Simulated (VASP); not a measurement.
Input of a VASP 6.6.1 run:

File POSCAR:

```
TaH
1.0
    1.4241810000      2.4667510000      0.0000000000
   -1.4241810000      2.4667510000      0.0000000000
    0.0000000000      0.0000000000      2.7950390000
H Ta
1 1
Direct
    0.0000000000      0.0000000000      0.0000000000
    0.3333000000      0.3334000000      0.5000000000
```

INCAR.step1

```
SYSTEM = TaH
  PREC = Accurate
  ENCUT = 550
  ISMEAR = 0
  SIGMA = 0.0127
  LREAL = .False.
  LASPH = .True.
  NELM = 120
  NBANDS = 13
  GGA = PE
  ALGO = Normal
  EDIFF = 1E-5
  LWAVE = .True.
  LCHARG = .False.
  GGA_COMPAT = .False.
```

INCAR.step2

```
SYSTEM = TaH
  PREC = Accurate
  ENCUT = 550
  EDIFF = 1E-6
  ISMEAR = 0
  SIGMA = 0.0127
  LREAL = .False.
  LASPH = .True.
  NELM = 120
  ALGO = Normal
  ISIF = 2
  LWAVE = .False.
  LCHARG = .False.
  METAGGA = R2SCAN
  LMIXTAU = .True.
  NBANDS = 13
  ISTART = 1
  GGA_COMPAT = .False.
```

KPOINTS

```
Automatic mesh
0
Gamma
  10 10 9
  0 0 0
```

Potentials or basis: VASP PAW PBE potentials, release 64 (H, Ta_pv).

Run with:

```sh
$ cat potpaw_PBE.64/H/POTCAR potpaw_PBE.64/Ta_pv/POTCAR > POTCAR
$ cp INCAR.step1 INCAR
$ mpirun -np 1 vasp_std > vasp.out
$ cp INCAR.step2 INCAR
$ mpirun -np 1 vasp_std > vasp.out
```

Q: Predict the pressure.

A: 15.1 GPa.

Q: Estimate the band gap on the k mesh.

A: Zero (bands 6 and 7 overlap by 1.55 eV).

Stress tensor (GPa, compression positive):
```
20.87  0.00  0.00
 0.00 20.87  0.00
 0.00  0.00  3.47
```

Caveat: the stress differs along the axes, from 3 to 21 GPa; the PAW data sets were made with another functional, which shifts forces and pressure a little; spin-orbit coupling is left out, which moves the levels of the heavy elements.

Time and hardware: the r2SCAN single point behind this (2 atoms in its input) took 2.9 min of wall time on one MPI rank of AMD EPYC (Zen 3). The host was shared with other jobs, which can slow a run.
